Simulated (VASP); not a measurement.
A run of VASP 6.6.1 is set up as follows.

POSCAR

```
LiH
1.0
    2.5016587117      0.0000000000      0.0000000000
    0.0000000000      2.5016587117      0.0000000000
    0.0000000000      0.0000000000      2.5016587117
Li H
1 1
Direct
    0.0000000000      0.0000000000      0.0000000000
    0.5000000000      0.5000000000      0.5000000000
```

INCAR.step1

```
ALGO = Normal
EDIFF = 1E-8
ENCUT = 500
GGA = PE
ISMEAR = 0
LASPH = True
LCHARG = False
LREAL = False
LWAVE = True
NELM = 100
PREC = Accurate
SIGMA = 0.01
```

Contents of INCAR.step2:

```
ALGO = Exact
EDIFF = 1E-8
ENCUT = 500
GGA = PE
ISMEAR = 0
ISTART = 1
LASPH = True
LCHARG = False
LOPTICS = True
LREAL = False
LWAVE = True
NBANDS = 167
NELM = 1
PREC = Accurate
SIGMA = 0.01
```

File INCAR.step3:

```
ALGO = EVGW0
EDIFF = 1E-8
ENCUT = 500
ENCUTGW = 200
GGA = PE
ISMEAR = 0
ISTART = 1
LASPH = True
LCHARG = False
LREAL = False
LWAVE = False
NBANDS = 167
NBANDSGW = 9
NELMGW = 1
NOMEGA = 96
OMEGAMAX = 30
PREC = Accurate
PRECFOCK = Fast
SIGMA = 0.01
```

The input KPOINTS:

```
k-points
0
Gamma
  6 6 6
```

Potentials or basis: VASP PAW PBE potentials, release 64 (Li_GW, H_GW).

Launch:

```console
$ cat potpaw_PBE.64/Li_GW/POTCAR potpaw_PBE.64/H_GW/POTCAR > POTCAR
$ cp INCAR.step1 INCAR
$ mpirun -np 1 vasp_std > vasp.out
$ cp INCAR.step2 INCAR
$ mpirun -np 1 vasp_std > vasp.out
$ cp INCAR.step3 INCAR
$ mpirun -np 1 vasp_std > vasp.out
```

(1) Predict the quasiparticle gap.

(2) Predict the least direct quasiparticle gap.

(3) Estimate the least direct gap of the starting levels on the mesh.

(4) Estimate the band gap of the starting levels on the mesh.

Answers

(1) 2.26 eV.

(2) 6.15 eV.

(3) 4.21 eV.

(4) 0.67 eV.

Caveat: the k points lie up to 0.42 Å⁻¹ apart; bands, screening cutoff and mesh are small and nothing is extrapolated, so the quasiparticle values aren't converged; the structure was generated, so it needn't be the stable form of LiH.

Run time: the VASP run behind this (2 atoms in its input) took 6.8 min of wall time on one MPI rank of Intel Xeon 8259CL. The host was shared with other jobs.
